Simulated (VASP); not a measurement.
Here is a VASP 6.6.1 calculation.

Contents of INCAR:

```
SYSTEM = Pb
PREC = Accurate
ENCUT = 500
EDIFF = 1E-6
ISMEAR = 0
SIGMA = 0.1
LREAL = .FALSE.
LASPH = .TRUE.
NELM = 120
ALGO = Normal
ISIF = 2
LWAVE = .FALSE.
LCHARG = .FALSE.
GGA = RP
NBANDS = 13
GGA_COMPAT = .FALSE.
```

Contents of KPOINTS:

```
Automatic mesh
0
G
  14 14 14
  0 0 0
```

The input POSCAR:

```
Pb
1.0
    0.0000000000      2.5704417872      2.5704417872
    2.5704417872      0.0000000000      2.5704417872
    2.5704417872      2.5704417872      0.0000000000
Pb
1
Direct
    0.0000000000      0.0000000000      0.0000000000
```

Potentials or basis: VASP PAW PBE potentials, release 64 (Pb_d).

Run with:

```sh
$ cat potpaw_PBE.64/Pb_d/POTCAR > POTCAR
$ mpirun -np 1 vasp_std > vasp.out
```

Q: Estimate the band gap on the k mesh.

A: Zero (bands 7 and 8 overlap by 7.91 eV).

Q: Estimate the pressure.

A: -0.7 GPa.

Caveat: the PAW data sets were made with another functional, which shifts forces and pressure a little; spin-orbit coupling is left out, which moves the levels of the heavy elements.

Time and hardware: the RPBE single point behind this took 38 s of wall time on one MPI rank of Intel Xeon 8481C. The host was shared with other jobs.
